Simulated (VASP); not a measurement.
# TiTe (Pm-3m) in VASP: notebook

Runs on TiTe. Level: PBE. Tasks: single point.

Program: VASP 6.6.1. These are calculated values, not measurements. Logs are shortened: lines on timing, memory, paths and dates and some standing lists are left out, and cuts for length are marked.

## Step 1: The cell of the first run

Symmetry: Pm-3m, No. 221, cubic system. Conventional cell: a = 3.557 Å, b = 3.557 Å, c = 3.557 Å, α = 90.00°, β = 90.00°, γ = 90.00°. Within 4.1 Å of Ti (site symmetry m-3m) lie 8 Te at 3.08 Å and 6 Ti at 3.56 Å. Te (site symmetry m-3m) has 8 Ti at 3.08 Å and 6 Te at 3.56 Å within 4.1 Å.

## Step 2: Single point, PBE (22.50 Å³/atom)

INCAR

```
SYSTEM = TiTe
PREC = Accurate
ENCUT = 500
EDIFF = 1E-6
ISMEAR = -1
SIGMA = 0.05
LREAL = .False.
LASPH = .True.
NELM = 120
ALGO = Normal
ISIF = 2
LWAVE = .False.
LCHARG = .True.
GGA = PE
LELF = .True.
LVHAR = .True.
NBANDS = 16
GGA_COMPAT = .False.
```

KPOINTS

```
regular mesh
0
Gamma
  7 7 7
  0 0 0
```

POSCAR

```
TiTe
1.0
    3.5569683798      0.0000000000      0.0000000000
    0.0000000000      3.5569683798      0.0000000000
    0.0000000000      0.0000000000      3.5569683798
Ti Te
1 1
Direct
    0.0000000000      0.0000000000      0.0000000000
    0.5000000000      0.5000000000      0.5000000000
```

Potentials or basis: VASP PAW PBE potentials, release 64 (Ti_sv, Te).

On the command line:

```
$ cat potpaw_PBE.64/Ti_sv/POTCAR potpaw_PBE.64/Te/POTCAR > POTCAR
$ mpirun -np 1 vasp_std > vasp.out
```

OUTCAR:

```text
SYSTEM = TiTe
   PREC = Accurate
   ENCUT = 500
   EDIFF = 1E-6
   ISMEAR = -1
   LREAL = .False.
   LASPH = .True.
   NELM = 120
   ISIF = 2
   GGA = PE

 ion  position               nearest neighbor table
   1  0.000  0.000  0.000-   2 3.08   2 3.08   2 3.08   2 3.08   2 3.08   2 3.08   2 3.08   2 3.08

   2  0.500  0.500  0.500-   1 3.08   1 3.08   1 3.08   1 3.08   1 3.08   1 3.08   1 3.08   1 3.08

  LATTYP: Found a simple cubic cell.
 ALAT       =     3.5569683798

  Lattice vectors:

 A1 = (   3.5569683798,   0.0000000000,   0.0000000000)
 A2 = (   0.0000000000,   3.5569683798,   0.0000000000)
 A3 = (   0.0000000000,   0.0000000000,   3.5569683798)

Analysis of symmetry for initial positions (statically):
=====================================================================
 Subroutine PRICEL returns:
 Original cell was already a primitive cell.

 Routine SETGRP: Setting up the symmetry group for a
 simple cubic supercell.

 Subroutine GETGRP returns: Found 48 space group operations
 (whereof 48 operations were pure point group operations)
 out of a pool of 48 trial point group operations.

The static configuration has the point symmetry O_h .

Analysis of symmetry for dynamics (positions and initial velocities):
=====================================================================
 Subroutine PRICEL returns:
 Original cell was already a primitive cell.

 Routine SETGRP: Setting up the symmetry group for a
 simple cubic supercell.

 Subroutine GETGRP returns: Found 48 space group operations
 (whereof 48 operations were pure point group operations)
 out of a pool of 48 trial point group operations.

The dynamic configuration has the point symmetry O_h .

 Subroutine INISYM returns: Found 48 space group operations
 (whereof 48 operations are pure point group operations),
 and found     1 'primitive' translations

----------------------------------------------------------------------------------------

                                     Primitive cell

  volume of cell :      45.0028

  direct lattice vectors                    reciprocal lattice vectors
     3.556968380  0.000000000  0.000000000     0.281138288  0.000000000  0.000000000
     0.000000000  3.556968380  0.000000000     0.000000000  0.281138288  0.000000000
     0.000000000  0.000000000  3.556968380     0.000000000  0.000000000  0.281138288

  length of vectors
[... 76 lines left out ...]
   NELM   =    120;   NELMIN=  2; NELMDL= -5     # of ELM steps
   EDIFF  = 0.1E-05   stopping-criterion for ELM
   LREAL  =      F    real-space projection
   EDIFFG = 0.1E-04   stopping-criterion for IOM
   NSW    =      0    number of steps for IOM
   IBRION =     -1    ionic relax: 0-MD 1-quasi-New 2-CG
   NFREE  =      0    steps in history (QN), initial steepest desc. (CG)
   ISIF   =      2    stress and relaxation
   ISYM   =      2    0-nonsym 1-usesym 2-fastsym
   POTIM  = 0.5000    time-step for ionic-motion
   TEBEG  =    0.0;   TEEND  =   0.0 temperature during run
   PSTRESS=    0.0 pullay stress
   NELECT =      18.0000    total number of electrons
   NUPDOWN=      -1.0000    fix difference up-down
   EMIN   =  10.00;   EMAX   =-10.00  energy-range for DOS
   EFERMI =   0.00;   METHOD = LEGACY
   ISMEAR =    -1;   SIGMA  =   0.05  broadening in eV -4-tet -1-fermi 0-gaus
   EFERMI_NEDOS =   21; number of points for ismear=-14 and -15
   IALGO  =     38    algorithm
   IMIX   =      4    mixing-type and parameters
     AMIX     =   0.40;   BMIX     =  1.00
     AMIX_MAG =   1.60;   BMIX_MAG =  1.00
  volume/ion in A,a.u.               =      22.50       151.85
  Fermi-wavevector in a.u.,A,eV,Ry     =   1.206199  2.279386 19.795337  1.454916
  Thomas-Fermi vector in A             =   2.341873
   LORBIT       =      0    0 simple, 1 ext, 2 COOP (PROOUT), +10 PAW based schemes
   GGA     = PE    functional components
   LHFCALC =     F    Hartree Fock is set to
   AEXX    =    0.0000 exact exchange contribution
   IVDW    =     0    specifies the selected vdW correction
   LEPSILON=     F    determine dielectric tensor
   LRPA    =     F    only Hartree local field effects (RPA)
 non-spin polarized calculation
  energy-cutoff  :      500.00
  volume of cell :       45.00
 maximum number of plane-waves:      1189
 NGX is ok and might be reduce to    28
   NGX = 13   NGY = 13   NGZ = 13

 number of electron      18.0000011 magnetization

 Free energy of the ion-electron system (eV)
  ---------------------------------------------------
  ext. energy  EPLUGINS =         0.00000000
  ---------------------------------------------------
  free energy    TOTEN  =       -11.70602729 eV

  energy without entropy =      -11.69046515  energy(sigma->0) =      -11.69824622

 E-fermi :   8.8843     XC(G=0): -10.7167

 val. band max:        8.8748329468   @ k =   0.4286   0.2857   0.2857
 cond. band min:       8.9637767315   @ k =   0.2857   0.2857   0.2857
 fundamental gap:      0.0889437847
 Fermi energy:         8.8842884135

 k-point     1 :       0.0000    0.0000    0.0000
  band No.  band energies     occupation
      1     -48.6426      2.00000
      2     -24.8777      2.00000
      3     -24.8777      2.00000
      4     -24.8777      2.00000
      5      -4.4466      2.00000
      6       7.6794      2.00000
[... 357 lines left out ...]
      3     -24.9122      2.00000
      4     -24.9122      2.00000
      5      -1.3708      2.00000
      6       4.0927      2.00000
[... 8 lines left out ...]
     15      12.1287      0.00000
     16      12.3270      0.00000

------------------------ aborting loop because EDIFF is reached ----------------------------------------

  FORCE on cell =-STRESS in cart. coord.  units (eV):
  Direction    XX          YY          ZZ          XY          YZ          ZX
  --------------------------------------------------------------------------------------
  -------------------------------------------------------------------------------------
  Total       -2.2936929     -2.2936929     -2.2936929      0.0000000     -0.0000000      0.0000000
  in kB      -81.6593353    -81.6593353    -81.6593353      0.0000000     -0.0000000      0.0000000
  external PRESSURE =     -81.6593353 kB  Pullay stress =       0.0000000 kB

 VOLUME and BASIS-vectors are now :
 -----------------------------------------------------------------------------
  energy-cutoff  :      500.00
  volume of cell :       45.00
      direct lattice vectors                 reciprocal lattice vectors
     3.556968380  0.000000000  0.000000000     0.281138288  0.000000000  0.000000000
     0.000000000  3.556968380  0.000000000     0.000000000  0.281138288  0.000000000
     0.000000000  0.000000000  3.556968380     0.000000000  0.000000000  0.281138288

 POSITION                                       TOTAL-FORCE (eV/Angst)
 -----------------------------------------------------------------------------------
      0.00000      0.00000      0.00000         0.000000      0.000000      0.000000
      1.77848      1.77848      1.77848         0.000000      0.000000      0.000000
 -----------------------------------------------------------------------------------
    total drift:                               -0.000000      0.000000     -0.000000

  FREE ENERGIE OF THE ION-ELECTRON SYSTEM (eV)
  ---------------------------------------------------
  free  energy   TOTEN  =       -11.7060272934 eV

  energy  without entropy=      -11.6904651474  energy(sigma->0) =      -11.69824622
```

OSZICAR:

```text
N       E                     dE             d eps       ncg     rms          rms(c)
DAV:   1     0.131034047919E+03    0.13103E+03   -0.84310E+03   640   0.112E+03
DAV:   2    -0.459408869089E+01   -0.13563E+03   -0.13157E+03   672   0.301E+02
DAV:   3    -0.130564705540E+02   -0.84624E+01   -0.82758E+01   960   0.725E+01
DAV:   4    -0.133075888440E+02   -0.25112E+00   -0.25044E+00   720   0.114E+01
DAV:   5    -0.133164065580E+02   -0.88177E-02   -0.88150E-02   936   0.213E+00    0.957E+00
DAV:   6    -0.120647300292E+02    0.12517E+01   -0.11333E+01   696   0.282E+01    0.514E+00
DAV:   7    -0.117364047133E+02    0.32833E+00   -0.20464E+00   696   0.133E+01    0.265E+00
DAV:   8    -0.117243405894E+02    0.12064E-01   -0.37329E-01   680   0.476E+00    0.106E+00
DAV:   9    -0.117065836878E+02    0.17757E-01   -0.48936E-02   728   0.222E+00    0.433E-01
DAV:  10    -0.117060574058E+02    0.52628E-03   -0.36296E-03   832   0.528E-01    0.169E-01
DAV:  11    -0.117061129110E+02   -0.55505E-04   -0.66796E-05   776   0.783E-02    0.565E-02
DAV:  12    -0.117060324346E+02    0.80476E-04   -0.34250E-04   840   0.140E-01    0.303E-02
DAV:  13    -0.117060274028E+02    0.50318E-05   -0.19908E-05   720   0.428E-02    0.116E-02
DAV:  14    -0.117060272934E+02    0.10940E-06   -0.32252E-07   520   0.493E-03
   1 F= -.11706027E+02 E0= -.11698246E+02  d E =-.155621E-01
```

Run time: 20 s. Hardware: 1 thread of Intel Xeon Platinum 8259CL at 2.50GHz (Skylake/Cascade Lake), shared host; peak memory 0.16 GiB.

Results:

| Property | Result |
| --- | --- |
| Free energy | -11.7060 eV |
| Pressure | -8.2 GPa |
| Band gap on the k mesh | zero (bands 9 and 10 overlap by 1.76 eV) |

Levels at points of the mesh, in eV from the Fermi level:
| k point | band 7 | band 8 | band 9 | band 10 | band 11 | band 12 |
| --- | --- | --- | --- | --- | --- | --- |
| (0.00, 0.00, 0.00) | -1.20 | -1.06 | -1.06 | -1.06 | 0.95 | 0.95 |

Caveat: the cell stands under tension; spin-orbit coupling is left out, which moves the levels of the heavy elements.

## Step 3: Single point, PBE (22.98 Å³/atom)

This run uses another cell than the first one, of 22.98 Å³/atom.

INCAR

```
SYSTEM = TiTe
PREC = Accurate
ENCUT = 500
EDIFF = 1E-6
ISMEAR = -1
SIGMA = 0.05
LREAL = .FALSE.
LASPH = .TRUE.
NELM = 120
ALGO = Normal
ISIF = 2
LWAVE = .FALSE.
LCHARG = .FALSE.
GGA = PE
NBANDS = 16
GGA_COMPAT = .FALSE.
```

KPOINTS

```
regular mesh
0
G
  7 7 7
  0 0 0
```

POSCAR

```
TiTe
1.0
    3.5820182782      0.0000000000      0.0000000000
    0.0000000000      3.5820182782      0.0000000000
    0.0000000000      0.0000000000      3.5820182782
Ti Te
1 1
Direct
    0.0000000000      0.0000000000      0.0000000000
    0.5000000000      0.5000000000      0.5000000000
```

Potentials or basis: VASP PAW PBE potentials, release 64 (Ti_sv, Te).

On the command line:

```
$ cat potpaw_PBE.64/Ti_sv/POTCAR potpaw_PBE.64/Te/POTCAR > POTCAR
$ mpirun -np 1 vasp_std > vasp.out
```

Wall time 16 s (1 thread of Intel Xeon Platinum 8259CL at 2.50GHz (Skylake/Cascade Lake), shared host); peak memory 0.16 GiB.

It converged, with:

- Free energy: -11.6542 eV
- Pressure: -9.3 GPa
- Band gap on the k mesh: zero (bands 9 and 10 overlap by 1.76 eV)

Levels at points of the mesh, in eV from the Fermi level:
| k point | band 6 | band 7 | band 8 | band 9 | band 10 | band 11 | band 12 | band 13 |
| --- | --- | --- | --- | --- | --- | --- | --- | --- |
| (0.00, 0.00, 0.00) | -1.16 | -1.16 | -1.07 | -1.07 | -1.07 | 0.91 | 0.91 | 0.91 |

Caveat: the cell stands under tension; spin-orbit coupling is left out, which moves the levels of the heavy elements.

## Step 4: Single point, PBE (23.46 Å³/atom)

This run uses another cell than the first one, of 23.46 Å³/atom.

INCAR

```
  PREC = Accurate
  ENCUT = 500
  EDIFF = 1E-6
  ISMEAR = -1
  SIGMA = 0.05
  LREAL = False
  LASPH = True
  NELM = 120
  ALGO = Normal
  ISIF = 2
  LWAVE = False
  LCHARG = False
  GGA = PE
  NBANDS = 16
  GGA_COMPAT = False
```

KPOINTS

```
regular mesh
0
Gamma
  7 7 7
```

POSCAR

```
TiTe
1.0
    3.6067226332      0.0000000000      0.0000000000
    0.0000000000      3.6067226332      0.0000000000
    0.0000000000      0.0000000000      3.6067226332
Ti Te
1 1
Direct
    0.0000000000      0.0000000000      0.0000000000
    0.5000000000      0.5000000000      0.5000000000
```

On the command line:

```
$ cat potpaw_PBE.64/Ti_sv/POTCAR potpaw_PBE.64/Te/POTCAR > POTCAR
$ mpirun -np 1 vasp_std > vasp.out
```

Wall time 18 s (1 thread of Intel Xeon Platinum 8259CL at 2.50GHz (Skylake/Cascade Lake), shared host); peak memory 0.16 GiB.

Results (log left out):

```yaml
Free_energy: -11.5962 eV
Pressure: -10.2 GPa
Band_gap_on_the_k_mesh: zero (bands 9 and 10 overlap by 1.77 eV)
```

Levels at points of the mesh, in eV from the Fermi level:
```tsv
k point	band 5	band 6	band 7	band 8	band 9	band 10	band 11	band 12	band 13	band 14
(0.00, 0.00, 0.00)	-13.10	-1.13	-1.13	-1.09	-1.09	-1.09	0.88	0.88	0.88	2.02
```

Caveat: the cell stands under tension; spin-orbit coupling is left out, which moves the levels of the heavy elements.

## Step 5: Single point, PBE (24.42 Å³/atom)

This run uses another cell than the first one, of 24.42 Å³/atom.

INCAR

```
SYSTEM = TiTe
PREC = Accurate ; ENCUT = 500
EDIFF = 1E-6 ; ISMEAR = -1
SIGMA = 0.05 ; LREAL = .False.
LASPH = .True. ; NELM = 120
ALGO = Normal ; ISIF = 2
LWAVE = .False. ; LCHARG = .True.
GGA = PE ; LELF = .True.
LVHAR = .True. ; NBANDS = 16
GGA_COMPAT = .False.
```

KPOINTS

```
regular mesh
0
Gamma
  7 7 7
  0 0 0
```

POSCAR

```
TiTe
1.0
    3.6551407951      0.0000000000      0.0000000000
    0.0000000000      3.6551407951      0.0000000000
    0.0000000000      0.0000000000      3.6551407951
Ti Te
1 1
Direct
    0.0000000000      0.0000000000      0.0000000000
    0.5000000000      0.5000000000      0.5000000000
```

Potentials or basis: VASP PAW PBE potentials, release 64 (Ti_sv, Te).

On the command line:

```
$ cat potpaw_PBE.64/Ti_sv/POTCAR potpaw_PBE.64/Te/POTCAR > POTCAR
$ mpirun -np 1 vasp_std > vasp.out
```

OUTCAR:

```text
SYSTEM = TiTe
   PREC = Accurate
   ENCUT = 500
   EDIFF = 1E-6
   ISMEAR = -1
   LREAL = .False.
   LASPH = .True.
   NELM = 120
   ISIF = 2
   GGA = PE

 ion  position               nearest neighbor table
   1  0.000  0.000  0.000-   2 3.17   2 3.17   2 3.17   2 3.17   2 3.17   2 3.17   2 3.17   2 3.17

   2  0.500  0.500  0.500-   1 3.17   1 3.17   1 3.17   1 3.17   1 3.17   1 3.17   1 3.17   1 3.17

  LATTYP: Found a simple cubic cell.
 ALAT       =     3.6551407951

  Lattice vectors:

 A1 = (   3.6551407951,   0.0000000000,   0.0000000000)
 A2 = (   0.0000000000,   3.6551407951,   0.0000000000)
 A3 = (   0.0000000000,   0.0000000000,   3.6551407951)

Analysis of symmetry for initial positions (statically):
=====================================================================
 Subroutine PRICEL returns:
 Original cell was already a primitive cell.

 Routine SETGRP: Setting up the symmetry group for a
 simple cubic supercell.

 Subroutine GETGRP returns: Found 48 space group operations
 (whereof 48 operations were pure point group operations)
 out of a pool of 48 trial point group operations.

[... 156 lines left out ...]

 E-fermi :   7.9351     XC(G=0): -10.3432

 val. band max:        7.9223611718   @ k =   0.4286   0.2857   0.2857
 cond. band min:       7.9366376454   @ k =   0.4286   0.2857   0.2857
 fundamental gap:      0.0142764736
 Fermi energy:         7.9350757151

 k-point     1 :       0.0000    0.0000    0.0000
  band No.  band energies     occupation
      1     -49.7445      2.00000
      2     -25.9761      2.00000
      3     -25.9761      2.00000
      4     -25.9761      2.00000
      5      -4.9486      2.00000
      6       6.8313      2.00000
[... 357 lines left out ...]
      3     -26.0009      2.00000
      4     -26.0009      2.00000
      5      -2.3244      2.00000
      6       3.4962      2.00000
[... 8 lines left out ...]
     15      10.8616      0.00000
     16      11.0199      0.00000

------------------------ aborting loop because EDIFF is reached ----------------------------------------

  FORCE on cell =-STRESS in cart. coord.  units (eV):
  Direction    XX          YY          ZZ          XY          YZ          ZX
  --------------------------------------------------------------------------------------
  -------------------------------------------------------------------------------------
  Total       -3.5839956     -3.5839956     -3.5839956      0.0000000     -0.0000000     -0.0000000
  in kB     -117.5887350   -117.5887350   -117.5887350      0.0000000     -0.0000000     -0.0000000
  external PRESSURE =    -117.5887350 kB  Pullay stress =       0.0000000 kB

 VOLUME and BASIS-vectors are now :
 -----------------------------------------------------------------------------
  energy-cutoff  :      500.00
  volume of cell :       48.83
      direct lattice vectors                 reciprocal lattice vectors
     3.655140795  0.000000000  0.000000000     0.273587272  0.000000000  0.000000000
     0.000000000  3.655140795  0.000000000     0.000000000  0.273587272  0.000000000
     0.000000000  0.000000000  3.655140795     0.000000000  0.000000000  0.273587272

 POSITION                                       TOTAL-FORCE (eV/Angst)
 -----------------------------------------------------------------------------------
      0.00000      0.00000      0.00000         0.000000      0.000000      0.000000
      1.82757      1.82757      1.82757         0.000000      0.000000      0.000000
 -----------------------------------------------------------------------------------
    total drift:                               -0.000000      0.000000     -0.000000

  FREE ENERGIE OF THE ION-ELECTRON SYSTEM (eV)
  ---------------------------------------------------
  free  energy   TOTEN  =       -11.4648169158 eV

  energy  without entropy=      -11.4487264744  energy(sigma->0) =      -11.45677170
```

stdout:

```text
POSCAR found type information on POSCAR TiTe
 POSCAR found :  2 types and       2 ions
 scaLAPACK will be used
 LDA part: xc-table for (Slater+PW92), standard interpolation
 POSCAR, INCAR and KPOINTS ok, starting setup
 FFT: planning ... GRIDC
 FFT: planning ... GRID_SOFT
 FFT: planning ... GRID
 WAVECAR not read
 entering main loop
```

Run time: 21 s. Hardware: 1 thread of Intel Xeon Platinum 8259CL at 2.50GHz (Skylake/Cascade Lake), shared host; peak memory 0.16 GiB.

Results:

```
Free energy            : -11.4648 eV
Pressure               : -11.8 GPa
Band gap on the k mesh : zero (bands 9 and 10 overlap by 1.72 eV)
```

Caveat: the cell stands under tension; spin-orbit coupling is left out, which moves the levels of the heavy elements.

## Step 6: Single point, PBE (24.90 Å³/atom)

This run uses another cell than the first one, of 24.90 Å³/atom.

INCAR

```
SYSTEM = TiTe
ALGO = Normal
EDIFF = 1E-6
ENCUT = 500
GGA = PE
GGA_COMPAT = .False.
ISIF = 2
ISMEAR = -1
LASPH = .True.
LCHARG = .False.
LREAL = .False.
LWAVE = .False.
NBANDS = 16
NELM = 120
PREC = Accurate
SIGMA = 0.05
```

KPOINTS

```
k-points
0
Gamma
  7 7 7
  0 0 0
```

POSCAR

```
TiTe
1.0
    3.6788761407      0.0000000000      0.0000000000
    0.0000000000      3.6788761407      0.0000000000
    0.0000000000      0.0000000000      3.6788761407
Ti Te
1 1
Direct
    0.0000000000      0.0000000000      0.0000000000
    0.5000000000      0.5000000000      0.5000000000
```

Potentials or basis: VASP PAW PBE potentials, release 64 (Ti_sv, Te).

On the command line:

```
$ cat potpaw_PBE.64/Ti_sv/POTCAR potpaw_PBE.64/Te/POTCAR > POTCAR
$ mpirun -np 1 vasp_std > vasp.out
```

Run time: 16 s. Hardware: 1 thread of Intel Xeon Platinum 8259CL at 2.50GHz (Skylake/Cascade Lake), shared host; peak memory 0.16 GiB.

Results (log left out):

```yaml
Free_energy: -11.3928 eV
Pressure: -12.4 GPa
Band_gap_on_the_k_mesh: zero (bands 9 and 10 overlap by 1.68 eV)
```

Levels at points of the mesh, in eV from the Fermi level:
```
           k point  band 5  band 6  band 7  band 8  band 9  band 10  band 11  band 12  band 13  band 14
(0.00, 0.00, 0.00)  -12.78   -1.11   -1.11   -1.11   -1.02    -1.02     0.79     0.79     0.79     1.56
```

Caveat: the cell stands under tension; spin-orbit coupling is left out, which moves the levels of the heavy elements.

## Step 7: Summary

| cell | gap on the mesh (eV) | pressure (GPa) |
| --- | --- | --- |
| a = 3.557 Å, 2 atoms | none | -8.2 |
| a = 3.582 Å, 2 atoms | none | -9.3 |
| a = 3.607 Å, 2 atoms | none | -10.2 |
| a = 3.655 Å, 2 atoms | none | -11.8 |
| a = 3.679 Å, 2 atoms | none | -12.4 |

Alike in all rows: task single point; level PBE; potentials or basis VASP PAW PBE potentials, release 64 (Ti_sv, Te); no spin polarisation; k mesh 7 × 7 × 7; cutoff (eV) 500; smearing fermi-dirac 0.05 eV.

Caveats: the cell stands under tension; spin-orbit coupling is left out, which moves the levels of the heavy elements.

Absolute energies hang on the potentials; compare differences alone.
